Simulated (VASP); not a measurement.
# B16P16O (a cell with a defect) in VASP: single point with LDA

Aim: the single point of B16P16O (a cell with a defect) with LDA.

Program: VASP 6.6.1. These are calculated values, not measurements. Logs are shortened: lines on timing, memory, paths and dates and some standing lists are left out, and cuts for length are marked.

## (1) The cell of the first run

The cell holds a defect, 33 atoms: a = 7.878 Å, b = 7.878 Å, c = 7.878 Å, α = 109.47°, β = 109.47°, γ = 109.47°.

## (2) Single point, LDA

The input, INCAR:

```
ALGO = Normal
EDIFF = 1E-6
ENCUT = 520
GGA = CA
GGA_COMPAT = F
ISIF = 2
ISMEAR = -1
LASPH = T
LCHARG = F
LREAL = Auto
LWAVE = F
NBANDS = 89
NELM = 120
PREC = Accurate
SIGMA = 0.01
```

The input, KPOINTS:

```
Automatic mesh
0
Gamma
  1 1 1
  0.25 0.25 0.25
```

The input, POSCAR:

```
B16P16O
1.0
   -4.5480984000      4.5480984000     -4.5480984000
    4.5480984000      4.5480984000      4.5480984000
    4.5480984000     -4.5480984000     -4.5480984000
B P O
16 16 1
Direct
    0.0041234000      0.0048012300      0.0140893100
   -0.0183654400      0.2416794000      0.7461120700
    0.0008614600      0.5035841300      0.5062154300
    0.0082847900      0.7555304600      0.2592989100
    0.2446828400     -0.0095272300      0.7506707900
    0.2492881500      0.2507952300      0.5031324900
    0.2479809300      0.4988222700      0.2514445400
    0.2481429100      0.7469063500      0.0026102600
    0.4980245000     -0.0007283600      0.5035115200
    0.4992050200      0.2504467700      0.2529826500
    0.4481054900      0.4521953700     -0.0406835300
    0.4995299100      0.7507357200      0.7547489200
    0.7617353100      0.0169623300      0.2643207500
    0.7472385600      0.2493005200      0.0032875400
    0.7485880800      0.5004599800      0.7543114000
    0.7689975800      0.7687523400      0.5327042100
    0.0080781000      0.0094145200      0.7724896000
    0.0039711500      0.2601788100      0.5097468500
   -0.0012808700      0.5010113600      0.2554476200
    0.0000148700      0.7515489300      0.0059264000
    0.2536628100      0.0028603100      0.5074587500
    0.2511021700      0.2520804900      0.2570141900
    0.2203320900      0.4827430000     -0.0140383400
    0.2480342200      0.7471016100      0.7532235700
    0.5013631600     -0.0007509200      0.2552340900
    0.4887860400      0.2314564000     -0.0075093700
    0.4956621900      0.4972163100      0.7470385800
    0.5024990000      0.7519373300      0.5046457500
    0.7517188000      0.0015425100      0.0068912300
    0.7408543900      0.2468363700      0.7507439700
    0.7518902900      0.5040425500      0.5054835700
    0.8050098800      0.8068173100      0.3127557400
    0.5801531400      0.6168289000      0.1645593500
```

Potentials or basis: VASP PAW LDA potentials, release 64 (B, P, O).

On the command line:

```bash
> cat potpaw_LDA.64/B/POTCAR potpaw_LDA.64/P/POTCAR potpaw_LDA.64/O/POTCAR > POTCAR
> mpirun -np 1 vasp_std > vasp.out
```

OUTCAR:

```text
EDIFF = 1E-6
   ENCUT = 520
   GGA = CA
   ISIF = 2
   ISMEAR = -1
   LASPH = T
   LREAL = Auto
   NELM = 120
   PREC = Accurate

 ion  position               nearest neighbor table
   1  0.004  0.005  0.014-  17 1.93  22 1.94  29 1.96  20 1.96
   2  0.982  0.242  0.746-  23 1.89  30 1.92  18 1.98  17 1.98
   3  0.001  0.504  0.506-  18 1.94  24 1.94  31 1.96  19 1.96
   4  0.008  0.756  0.259-  32 1.92  21 1.95  20 1.96  19 1.97
   5  0.245  0.990  0.751-  26 1.91  24 1.93  21 1.97  17 1.98
   6  0.249  0.251  0.503-  27 1.93  22 1.95  18 1.98  21 1.98
[... 9 lines left out ...]
  16  0.769  0.769  0.533-  17 1.89  32 1.95  31 1.98  28 1.99
  17  0.008  0.009  0.772-  16 1.89   1 1.93   5 1.98   2 1.98
  18  0.004  0.260  0.510-  13 1.92   3 1.94   2 1.98   6 1.98  32 2.93
  19  0.999  0.501  0.255-   3 1.96   4 1.97   7 1.98  14 1.98
  20  0.000  0.752  0.006-   1 1.96   4 1.96   8 1.98  15 1.98
  21  0.254  0.003  0.507-   9 1.94   4 1.95   5 1.97   6 1.98  32 2.90
  22  0.251  0.252  0.257-   1 1.94   6 1.95   7 1.97  10 1.97
  23  0.220  0.483  0.986-   2 1.89  11 1.96   8 1.97   7 1.98  33 2.34
  24  0.248  0.747  0.753-   5 1.93   3 1.94   8 1.96  12 1.97
  25  0.501  0.999  0.255-   9 1.96  13 1.98  10 1.99   8 1.99
  26  0.489  0.231  0.992-   5 1.91  11 1.95  14 1.96  10 1.98
  27  0.496  0.497  0.747-   6 1.93  11 1.95  15 1.97  12 1.97
  28  0.502  0.752  0.505-   9 1.96  12 1.98  16 1.99   7 2.00
  29  0.752  0.002  0.007-   1 1.96  13 1.96  14 1.97  12 1.98
  30  0.741  0.247  0.751-   2 1.92   9 1.94  14 1.97  15 1.97
  31  0.752  0.504  0.505-   3 1.96  16 1.98  15 1.98  10 1.99
  32  0.805  0.807  0.313-  33 1.56   4 1.92  13 1.93  16 1.95  21 2.90  18 2.93
  33  0.580  0.617  0.165-  11 1.40  32 1.56  23 2.34

  LATTYP: Found a body centered cubic cell.
 ALAT       =     9.0961968000

  Lattice vectors:

 A1 = (  -4.5480984000,   4.5480984000,  -4.5480984000)
 A2 = (   4.5480984000,   4.5480984000,   4.5480984000)
 A3 = (   4.5480984000,  -4.5480984000,  -4.5480984000)

Analysis of symmetry for initial positions (statically):
=====================================================================
 Subroutine PRICEL returns:
 Original cell was already a primitive cell.

 Routine SETGRP: Setting up the symmetry group for a
 body centered cubic supercell.

 Subroutine GETGRP returns: Found  1 space group operations
 (whereof  1 operations were pure point group operations)
 out of a pool of 48 trial point group operations.

The static configuration has the point symmetry C_1 .

Analysis of symmetry for dynamics (positions and initial velocities):
=====================================================================
 Subroutine PRICEL returns:
 Original cell was already a primitive cell.

 Routine SETGRP: Setting up the symmetry group for a
 body centered cubic supercell.

 Subroutine GETGRP returns: Found  1 space group operations
 (whereof  1 operations were pure point group operations)
 out of a pool of 48 trial point group operations.

The dynamic configuration has the point symmetry C_1 .

 Subroutine INISYM returns: Found  1 space group operations
 (whereof  1 operations are pure point group operations),
 and found     1 'primitive' translations

----------------------------------------------------------------------------------------

                                     Primitive cell

  volume of cell :     376.3133

  direct lattice vectors                    reciprocal lattice vectors
    -4.548098400  4.548098400 -4.548098400     0.000000000  0.109936056 -0.109936056
     4.548098400  4.548098400  4.548098400     0.109936056  0.109936056  0.000000000
     4.548098400 -4.548098400 -4.548098400     0.109936056  0.000000000 -0.109936056

  length of vectors
     7.877537507  7.877537507  7.877537507     0.155473061  0.155473061  0.155473061

  position of ions in fractional coordinates (direct lattice)
     0.004123400  0.004801230  0.014089310
     0.981634560  0.241679400  0.746112070
     0.000861460  0.503584130  0.506215430
     0.008284790  0.755530460  0.259298910
     0.244682840  0.990472770  0.750670790
     0.249288150  0.250795230  0.503132490
[... 25 lines left out ...]
     0.805009880  0.806817310  0.312755740
     0.580153140  0.616828900  0.164559350

  ion indices of the primitive-cell ions
   primitive index   ion index
                 1           1
                 2           2
                 3           3
                 4           4
                 5           5
                 6           6
[... 25 lines left out ...]
                32          32
                33          33

----------------------------------------------------------------------------------------

 KPOINTS: Automatic mesh

Automatic generation of k-mesh.
 Grid dimensions read from file:
 generate k-points for:    1    1    1

 Generating k-lattice:

  Cartesian coordinates                     Fractional coordinates (reciprocal lattice)
     0.000000000  0.109936056 -0.109936056     1.000000000  0.000000000  0.000000000
     0.109936056  0.109936056  0.000000000     0.000000000  1.000000000  0.000000000
     0.109936056  0.000000000 -0.109936056     0.000000000  0.000000000  1.000000000

  Length of vectors
     0.155473061  0.155473061  0.155473061

  Shift w.r.t. Gamma in fractional coordinates (k-lattice)
     0.250000000  0.250000000  0.250000000

 Subroutine IBZKPT returns following result:
 ===========================================

 Found      1 irreducible k-points:

 Following reciprocal coordinates:
            Coordinates               Weight
  0.250000  0.250000  0.250000      2.000000
   k-points           NKPTS =      1   k-points in BZ     NKDIM =      1   number of bands    NBANDS=     89
   number of dos      NEDOS =    301   number of ions     NIONS =     33
   total plane-waves  NPLWV = 216000
   dimension x,y,z NGX =    60 NGY =   60 NGZ =   60
   dimension x,y,z NGXF=   120 NGYF=  120 NGZF=  120
   ions per type =              16  16   1
   NGX,Y,Z   is equivalent  to a cutoff of  12.66, 12.66, 12.66 a.u.
   NGXF,Y,Z  is equivalent  to a cutoff of  25.32, 25.32, 25.32 a.u.
 SYSTEM =  unknown system
   PREC   = accura    normal or accurate (medium, high low for compatibility)
   ISTART =      0    job   : 0-new  1-cont  2-samecut
   ICHARG =      2    charge: 1-file 2-atom 10-const
   ISPIN  =      1    spin polarized calculation?
   LNONCOLLINEAR =      F non collinear calculations
   LSORBIT =      F    spin-orbit coupling
   LASPH  =      T    aspherical Exc in radial PAW
   ENCUT  =  520.0 eV  38.22 Ry    6.18 a.u.  14.65 14.65 14.65*2*pi/ulx,y,z
   NELM   =    120;   NELMIN=  2; NELMDL= -5     # of ELM steps
   EDIFF  = 0.1E-05   stopping-criterion for ELM
   LREAL  =      T    real-space projection
   EDIFFG = 0.1E-04   stopping-criterion for IOM
   NSW    =      0    number of steps for IOM
   IBRION =     -1    ionic relax: 0-MD 1-quasi-New 2-CG
   NFREE  =      0    steps in history (QN), initial steepest desc. (CG)
   ISIF   =      2    stress and relaxation
   ISYM   =      2    0-nonsym 1-usesym 2-fastsym
   POTIM  = 0.5000    time-step for ionic-motion
   TEBEG  =    0.0;   TEEND  =   0.0 temperature during run
   PSTRESS=    0.0 pullay stress
   NELECT =     134.0000    total number of electrons
   NUPDOWN=      -1.0000    fix difference up-down
   EMIN   =  10.00;   EMAX   =-10.00  energy-range for DOS
   EFERMI =   0.00;   METHOD = LEGACY
   ISMEAR =    -1;   SIGMA  =   0.01  broadening in eV -4-tet -1-fermi 0-gaus
   EFERMI_NEDOS =   21; number of points for ismear=-14 and -15
   IALGO  =     38    algorithm
   IMIX   =      4    mixing-type and parameters
     AMIX     =   0.40;   BMIX     =  1.00
     AMIX_MAG =   1.60;   BMIX_MAG =  1.00
  volume/ion in A,a.u.               =      11.40        76.95
  Fermi-wavevector in a.u.,A,eV,Ry     =   1.160361  2.192765 18.319407  1.346438
  Thomas-Fermi vector in A             =   2.296945
   LORBIT       =      0    0 simple, 1 ext, 2 COOP (PROOUT), +10 PAW based schemes
   GGA     = CA    functional components
   LHFCALC =     F    Hartree Fock is set to
   AEXX    =    0.0000 exact exchange contribution
   IVDW    =     0    specifies the selected vdW correction
   LEPSILON=     F    determine dielectric tensor
   LRPA    =     F    only Hartree local field effects (RPA)
 non-spin polarized calculation
  energy-cutoff  :      520.00
  volume of cell :      376.31
 maximum number of plane-waves:     10168
 NGX is ok and might be reduce to    60
   NGX = 29   NGY = 29   NGZ = 29

 number of electron     133.9999999 magnetization

 Free energy of the ion-electron system (eV)
  ---------------------------------------------------
  ext. energy  EPLUGINS =         0.00000000
  ---------------------------------------------------
  free energy    TOTEN  =      -234.77615002 eV

  energy without entropy =     -234.77615002  energy(sigma->0) =     -234.77615002

 E-fermi :   6.8777     XC(G=0): -11.1492

 val. band max:        6.6263167641   @ k =   0.2500   0.2500   0.2500
 cond. band min:       9.1947690235   @ k =   0.2500   0.2500   0.2500
 fundamental gap:      2.5684522594
 Fermi energy:         6.8777257552

 k-point     1 :       0.2500    0.2500    0.2500
  band No.  band energies     occupation
      1     -14.2535      2.00000
      2      -7.1414      2.00000
      3      -6.8350      2.00000
      4      -6.8243      2.00000
      5      -6.2800      2.00000
      6      -5.5250      2.00000
[... 71 lines left out ...]
     78      10.6840      0.00000
     79      10.7707      0.00000
 [bands above 79 left out]

------------------------ aborting loop because EDIFF is reached ----------------------------------------

  FORCE on cell =-STRESS in cart. coord.  units (eV):
  Direction    XX          YY          ZZ          XY          YZ          ZX
  --------------------------------------------------------------------------------------
  -------------------------------------------------------------------------------------
  Total       -3.8286694     -3.5596329     -3.4325587      7.7837128     -8.1904474     -8.0984759
  in kB      -16.3007992    -15.1553597    -14.6143334     33.1396439    -34.8713419    -34.4797674
  external PRESSURE =     -15.3568308 kB  Pullay stress =       0.0000000 kB

 VOLUME and BASIS-vectors are now :
 -----------------------------------------------------------------------------
  energy-cutoff  :      520.00
  volume of cell :      376.31
      direct lattice vectors                 reciprocal lattice vectors
    -4.548098400  4.548098400 -4.548098400     0.000000000  0.109936056 -0.109936056
     4.548098400  4.548098400  4.548098400     0.109936056  0.109936056  0.000000000
     4.548098400 -4.548098400 -4.548098400     0.109936056  0.000000000 -0.109936056

 POSITION                                       TOTAL-FORCE (eV/Angst)
 -----------------------------------------------------------------------------------
      0.06716     -0.02349     -0.06100        -0.007536      0.015261      0.006363
      0.02800      2.17036     -6.75878         0.026848      0.016964     -0.017957
      4.58875     -0.00805     -0.01589        -0.004708     -0.001502     -0.010672
      4.57786      2.29459      2.21923         0.036879     -0.006883      0.005502
      6.80605      2.20348     -0.02220         0.011412      0.016322     -0.021125
      2.29515     -0.01387     -2.28144         0.006729      0.007117     -0.005070
[... 25 lines left out ...]
      1.43066      5.90830     -1.41422        -0.096283     -0.334038      0.211564
      0.91524      4.69556     -0.58163        -0.071734      0.230773     -0.048104
 -----------------------------------------------------------------------------------
    total drift:                               -0.003969     -0.000721     -0.006672

  FREE ENERGIE OF THE ION-ELECTRON SYSTEM (eV)
  ---------------------------------------------------
  free  energy   TOTEN  =      -234.7761500166 eV

  energy  without entropy=     -234.7761500166  energy(sigma->0) =     -234.77615002
```

Run time: 97 s. Hardware: 1 thread of Intel Xeon 8481C, shared host; peak memory 0.37 GiB.

What came out:

| Quantity | Value |
| --- | --- |
| Free energy | -234.7762 eV |
| Pressure | -1.5 GPa |
| Largest force | 0.407 eV/Å |
| Band gap on the k mesh | 2.57 eV |

Forces in eV/Å, atoms in the order of the input:
```
B   -0.008  0.015  0.006
B    0.027  0.017 -0.018
B   -0.005 -0.002 -0.011
B    0.037 -0.007  0.006
B    0.011  0.016 -0.021
B    0.007  0.007 -0.005
B   -0.017  0.005 -0.003
B   -0.015  0.000  0.003
B    0.006  0.002 -0.003
B    0.003  0.000  0.014
B    0.201  0.039 -0.133
B   -0.004 -0.004  0.006
B   -0.007 -0.012 -0.044
B   -0.004 -0.003  0.010
B   -0.002 -0.005  0.004
B   -0.020  0.034  0.025
P   -0.011 -0.022  0.019
P   -0.007 -0.012  0.015
P    0.009 -0.001 -0.005
P    0.004  0.005 -0.001
P    0.001 -0.005 -0.001
P   -0.001 -0.007  0.006
P   -0.024  0.017 -0.043
P    0.000 -0.004  0.012
P   -0.004 -0.003 -0.021
P    0.013 -0.003  0.024
P    0.008 -0.009  0.003
P   -0.013  0.020  0.004
P   -0.002  0.008 -0.007
P   -0.017  0.001 -0.006
P    0.001  0.014  0.000
P   -0.096 -0.334  0.212
O   -0.072  0.231 -0.048
```

Levels at points of the mesh, in eV from the valence-band top:
```csv
k point,band 64,band 65,band 66,band 67,band 68,band 69,band 70,band 71
"(0.25, 0.25, 0.25)",-0.30,-0.22,-0.12,0.00,2.57,3.10,3.12,3.13
```

Caveat: the k points lie up to 0.98 Å⁻¹ apart.
